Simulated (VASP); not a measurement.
# Bi (Im-3m) in VASP: notebook, part 3 of 3

VASP 6.6.1. Earlier steps stand in the parts before.

## Step 5: Relaxation of cell and atoms, B3LYP

File POSCAR:

```
Bi
1.0
   -1.9814305318      1.9814305318      1.9814305318
    1.9814305318     -1.9814305318      1.9814305318
    1.9814305318      1.9814305318     -1.9814305318
Bi
1
Direct
    0.0000000000      0.0000000000      0.0000000000
```

File INCAR.step1:

```
SYSTEM = Bi
  PREC = Accurate
  ENCUT = 600
  EDIFF = 1E-5
  ISMEAR = -1
  SIGMA = 0.05
  LREAL = .False.
  LASPH = .True.
  NELM = 60
  ALGO = Normal
  LWAVE = .True.
  LCHARG = .False.
  GGA = PE
  NBANDS = 14
```

File INCAR.step2:

```
SYSTEM = Bi
  PREC = Accurate
  ENCUT = 600
  EDIFF = 1E-7
  ISMEAR = -1
  SIGMA = 0.05
  LREAL = .False.
  LASPH = .True.
  NELM = 60
  ALGO = Normal
  ISIF = 3
  LWAVE = .False.
  LCHARG = .False.
  GGA = B3
  LHFCALC = .True.
  AEXX = 0.2
  AGGAX = 0.72
  AGGAC = 0.81
  ALDAC = 0.19
  PRECFOCK = Normal
  IBRION = 2
  NSW = 60
  EDIFFG = -0.01
  ISTART = 1
```

File KPOINTS:

```
Automatic mesh
0
Gamma
  5 5 5
  0 0 0
```

Potentials or basis: VASP PAW PBE potentials, release 64 (Bi_d).

Run with:

```sh
$ cat potpaw_PBE.64/Bi_d/POTCAR > POTCAR
$ cp INCAR.step1 INCAR
$ mpirun -np 1 vasp_std > vasp.out
$ cp INCAR.step2 INCAR
$ mpirun -np 1 vasp_std > vasp.out
```

OUTCAR:

```text
SYSTEM = Bi
   PREC = Accurate
   ENCUT = 600
   EDIFF = 1E-7
   ISMEAR = -1
   LREAL = .False.
   LASPH = .True.
   NELM = 60
   ISIF = 3
   GGA = B3
   LHFCALC = .True.
   AEXX = 0.2
   PRECFOCK = Normal
   IBRION = 2
   NSW = 60
   EDIFFG = -0.01
   ISTART = 1

 ion  position               nearest neighbor table
   1  0.000  0.000  0.000-

  LATTYP: Found a body centered cubic cell.
 ALAT       =     3.9628610636

  Lattice vectors:

 A1 = (  -1.9814305318,   1.9814305318,   1.9814305318)
 A2 = (   1.9814305318,  -1.9814305318,   1.9814305318)
 A3 = (   1.9814305318,   1.9814305318,  -1.9814305318)

Analysis of symmetry for initial positions (statically):
=====================================================================
 Subroutine PRICEL returns:
 Original cell was already a primitive cell.

 Routine SETGRP: Setting up the symmetry group for a
 body centered cubic supercell.

 Subroutine GETGRP returns: Found 48 space group operations
 (whereof 48 operations were pure point group operations)
 out of a pool of 48 trial point group operations.

The static configuration has the point symmetry O_h .

Analysis of symmetry for dynamics (positions and initial velocities):
=====================================================================
 Subroutine PRICEL returns:
 Original cell was already a primitive cell.

 Routine SETGRP: Setting up the symmetry group for a
 body centered cubic supercell.

 Subroutine GETGRP returns: Found 48 space group operations
 (whereof 48 operations were pure point group operations)
 out of a pool of 48 trial point group operations.

The dynamic configuration has the point symmetry O_h .

 Subroutine INISYM returns: Found 48 space group operations
 (whereof 48 operations are pure point group operations),
 and found     1 'primitive' translations

----------------------------------------------------------------------------------------

                                     Primitive cell

  volume of cell :      31.1169

  direct lattice vectors                    reciprocal lattice vectors
    -1.981430532  1.981430532  1.981430532     0.000000000  0.252342937  0.252342937
     1.981430532 -1.981430532  1.981430532     0.252342937  0.000000000  0.252342937
     1.981430532  1.981430532 -1.981430532     0.252342937  0.252342937  0.000000000

  length of vectors
     3.431938353  3.431938353  3.431938353     0.356866804  0.356866804  0.356866804

  position of ions in fractional coordinates (direct lattice)
     0.000000000  0.000000000  0.000000000

  ion indices of the primitive-cell ions
   primitive index   ion index
                 1           1

----------------------------------------------------------------------------------------

 KPOINTS: Automatic mesh

Automatic generation of k-mesh.
 Grid dimensions read from file:
 generate k-points for:    5    5    5

 Generating k-lattice:

  Cartesian coordinates                     Fractional coordinates (reciprocal lattice)
     0.000000000  0.050468587  0.050468587     0.200000000  0.000000000  0.000000000
     0.050468587  0.000000000  0.050468587     0.000000000  0.200000000  0.000000000
     0.050468587  0.050468587  0.000000000     0.000000000  0.000000000  0.200000000

  Length of vectors
     0.071373361  0.071373361  0.071373361

  Shift w.r.t. Gamma in fractional coordinates (k-lattice)
     0.000000000  0.000000000  0.000000000

 Subroutine IBZKPT returns following result:
 ===========================================

 Found     10 irreducible k-points:

 Following reciprocal coordinates:
            Coordinates               Weight
  0.000000  0.000000  0.000000      1.000000
  0.200000  0.000000  0.000000     12.000000
  0.400000  0.000000  0.000000     12.000000
  0.200000  0.200000  0.000000     24.000000
  0.400000  0.200000  0.000000     24.000000
  0.200000  0.200000  0.200000      8.000000
 -0.200000  0.200000  0.200000      6.000000
 -0.400000  0.400000  0.200000     24.000000
 -0.400000 -0.400000  0.200000      8.000000
 -0.400000  0.400000  0.400000      6.000000
   k-points           NKPTS =     10   k-points in BZ     NKDIM =    125   number of bands    NBANDS=     11
   number of dos      NEDOS =    301   number of ions     NIONS =      1
   total plane-waves  NPLWV =  21952
   dimension x,y,z NGX =    28 NGY =   28 NGZ =   28
   dimension x,y,z NGXF=    56 NGYF=   56 NGZF=   56
   ions per type =               1
   NGX,Y,Z   is equivalent  to a cutoff of  13.56, 13.56, 13.56 a.u.
   NGXF,Y,Z  is equivalent  to a cutoff of  27.13, 27.13, 27.13 a.u.
 SYSTEM =  Bi
   PREC   = accura    normal or accurate (medium, high low for compatibility)
   ISTART =      1    job   : 0-new  1-cont  2-samecut
   ICHARG =      0    charge: 1-file 2-atom 10-const
   ISPIN  =      1    spin polarized calculation?
   LNONCOLLINEAR =      F non collinear calculations
   LSORBIT =      F    spin-orbit coupling
   LASPH  =      T    aspherical Exc in radial PAW
   ENCUT  =  600.0 eV  44.10 Ry    6.64 a.u.   6.85  6.85  6.85*2*pi/ulx,y,z
   NELM   =     60;   NELMIN=  2; NELMDL=  0     # of ELM steps
   EDIFF  = 0.1E-06   stopping-criterion for ELM
   LREAL  =      F    real-space projection
   EDIFFG = -.1E-01   stopping-criterion for IOM
   NSW    =     60    number of steps for IOM
   IBRION =      2    ionic relax: 0-MD 1-quasi-New 2-CG
   NFREE  =      1    steps in history (QN), initial steepest desc. (CG)
   ISIF   =      3    stress and relaxation
   ISYM   =      3    0-nonsym 1-usesym 2-fastsym
   POTIM  = 0.5000    time-step for ionic-motion
   TEBEG  =    0.0;   TEEND  =   0.0 temperature during run
   PSTRESS=    0.0 pullay stress
   NELECT =      15.0000    total number of electrons
   NUPDOWN=      -1.0000    fix difference up-down
   EMIN   =  10.00;   EMAX   =-10.00  energy-range for DOS
   EFERMI =   0.00;   METHOD = LEGACY
   ISMEAR =    -1;   SIGMA  =   0.05  broadening in eV -4-tet -1-fermi 0-gaus
   EFERMI_NEDOS =   21; number of points for ismear=-14 and -15
   IALGO  =     38    algorithm
   IMIX   =      1    mixing-type and parameters
     AMIX     =   0.40;   BMIX     =  1.00
     AMIX_MAG =   1.60;   BMIX_MAG =  1.00
  volume/ion in A,a.u.               =      31.12       209.99
  Fermi-wavevector in a.u.,A,eV,Ry     =   1.283630  2.425708 22.418388  1.647705
  Thomas-Fermi vector in A             =   2.415871
   LORBIT       =      0    0 simple, 1 ext, 2 COOP (PROOUT), +10 PAW based schemes
   GGA     = B3    functional components
   LHFCALC =     T    Hartree Fock is set to
   PRECFOCK=normal    Normal, Fast or Accurate (Low or Medium for compatibility)
   ENCUT4O =  -1.0   cutoff for four orbital integrals eV
   NKREDX  =     1    reduce k-point grid by
   NKREDY  =     1    reduce k-point grid by
   NKREDZ  =     1    reduce k-point grid by
   AEXX    =    0.2000 exact exchange contribution
   HFSCREEN=    0.0000 screening length (either q_TF or 0.3 A-1)
   HFSCREENC=   0.0000 screening length for correlation (either q_TF or 0.3 A-1)
   ENCUTFOCK=  -1.0 apply spherical cutoff to Coloumb kernel
   IVDW    =     0    specifies the selected vdW correction
   LEPSILON=     F    determine dielectric tensor
   LRPA    =     F    only Hartree local field effects (RPA)
 conjugate gradient relaxation of ions
 non-spin polarized calculation
  energy-cutoff  :      600.00
  volume of cell :       31.12
 maximum number of plane-waves:      1055
  NGX = 24; NGY = 24; NGZ = 24

--------------------------------------- Ionic step        1  -------------------------------------------

 number of electron      14.9999994 magnetization

 Free energy of the ion-electron system (eV)
  ---------------------------------------------------
  ext. energy  EPLUGINS =         0.00000000
  ---------------------------------------------------
  free energy    TOTEN  =        -3.87205228 eV

  energy without entropy =       -3.86562682  energy(sigma->0) =       -3.86883955

------------------------ aborting loop because EDIFF is reached ----------------------------------------

  FORCE on cell =-STRESS in cart. coord.  units (eV):
  Direction    XX          YY          ZZ          XY          YZ          ZX
  --------------------------------------------------------------------------------------
  -------------------------------------------------------------------------------------
  Total        0.3752299      0.3752299      0.3752299     -0.0000000      0.0000000     -0.0000000
  in kB       19.3201944     19.3201944     19.3201944     -0.0000000      0.0000000     -0.0000000
  external PRESSURE =      19.3201944 kB  Pullay stress =       0.0000000 kB
[... 55 lines left out ...]
  energy  without entropy=       -3.8700747118  energy(sigma->0) =       -3.87333753

--------------------------------------- Ionic step        3  -------------------------------------------

 number of electron      15.0000003 magnetization

 Free energy of the ion-electron system (eV)
  ---------------------------------------------------
  ext. energy  EPLUGINS =         0.00000000
  ---------------------------------------------------
  free energy    TOTEN  =        -3.87847061 eV

  energy without entropy =       -3.87200927  energy(sigma->0) =       -3.87523994

 E-fermi :   7.7778     XC(G=0):  -8.0182

 val. band max:        7.6702912534   @ k =  -0.4000   0.4000   0.2000
 cond. band min:       8.1283750394   @ k =  -0.2000   0.2000   0.2000
 fundamental gap:      0.4580837860
 Fermi energy:         7.7777554417

 k-point     1 :       0.0000    0.0000    0.0000
  band No.  band energies     occupation
      1     -17.3448      2.00000
      2     -17.3448      2.00000
      3     -17.3448      2.00000
      4     -17.2188      2.00000
      5     -17.2188      2.00000
      6      -7.1019      2.00000
      7      13.2325      0.00000
      8      13.2325      0.00000
      9      13.2325      0.00000
     10      17.6934      0.00000
     11      19.3703      0.00000
[... 152 lines left out ...]
  FREE ENERGIE OF THE ION-ELECTRON SYSTEM (eV)
  ---------------------------------------------------
  free  energy   TOTEN  =        -3.8784706059 eV

  energy  without entropy=       -3.8720092670  energy(sigma->0) =       -3.87523994

 reached required accuracy - stopping structural energy minimisation
```

Wall time 26 min (1 thread of Intel Xeon Platinum 8559C (Emerald Rapids), shared host); peak memory 0.17 GiB.

Results:

* Free energy: -3.8785 eV
* Relaxed volume: 32.21 Å³/atom
* Relaxed cell: a = 3.472 Å, b = 3.472 Å, c = 3.472 Å, α = 109.47°, β = 109.47°, γ = 109.47°
* Space group after relaxing (to 0.1 Å): Im-3m (No. 229)
* Energy gained by relaxing: 6.4 meV/atom
* Ionic steps: 3
* Pressure after relaxing: 0.0 GPa
* Band gap on the k mesh: zero (an odd number of electrons rules out a gap without spin polarisation)

Step by step:
```
step  energy change (eV)  largest force (eV/Å)  pressure (GPa)  volume (Å³)
   1              0.0000                0.0000            1.93        31.12
   2             -0.0045                0.0000           -0.86        32.84
   3             -0.0064                0.0000           -0.03        32.21
```

Final structure:
```yaml
crystal:
  lattice:
    - [-2.00442, 2.00442, 2.00442]
    - [2.00442, -2.00442, 2.00442]
    - [2.00442, 2.00442, -2.00442]
  atoms:
    - { symbol: Bi, position: [0.00000, 0.00000, 0.00000] }
```

Caveat: the k points lie up to 0.44 Å⁻¹ apart in the final cell, too coarse for converged energies and pressures of a metal; the PAW data sets were made with another functional, which shifts forces and pressure a little; spin-orbit coupling is left out, which moves the levels of the heavy elements.

## Step 6: Overview

| task | level | cell | cutoff (eV) | smearing | share of exact exchange | second try | screening parameter | gap on the mesh (eV) | pressure (GPa) | relaxed volume (Å³/atom) |
| --- | --- | --- | --- | --- | --- | --- | --- | --- | --- | --- |
| relaxation of cell and atoms | PBEsol-based screened hybrid with 25 % exact exchange | relaxed from a = 3.432 Å, angles 109.5°, 1 atom | 500 | fermi-dirac 0.05 eV | 0.25 | timeout | 0.207 1/Å | none | 0.0 | 29.18 |
| single point | B3LYP | a = 3.432 Å, angles 109.5°, 1 atom | 520 | methfessel-paxton 0.2 eV | 0.2 | - | - | none | 3.2 | - |
| single point | B3LYP | a = 3.471 Å, angles 109.5°, 1 atom | 520 | fermi-dirac 0.05 eV | 0.2 | - | - | none | 1.2 | - |
| relaxation of cell and atoms | B3LYP | relaxed from a = 3.432 Å, angles 109.5°, 1 atom | 600 | fermi-dirac 0.05 eV | 0.2 | - | - | none | 0.0 | 32.21 |

Alike in all rows: potentials or basis VASP PAW PBE potentials, release 64 (Bi_d); no spin polarisation; k mesh 5 × 5 × 5.

Caveats: all runs use coarse meshes; the PAW data sets were made with another functional, which shifts forces and pressure a little; spin-orbit coupling is left out, which moves the levels of the heavy elements.

Total energies depend on the potentials used, so only differences within one code and one set of settings carry meaning.

The gap in the log of VASP goes by the Fermi energy; the results here count the filled bands.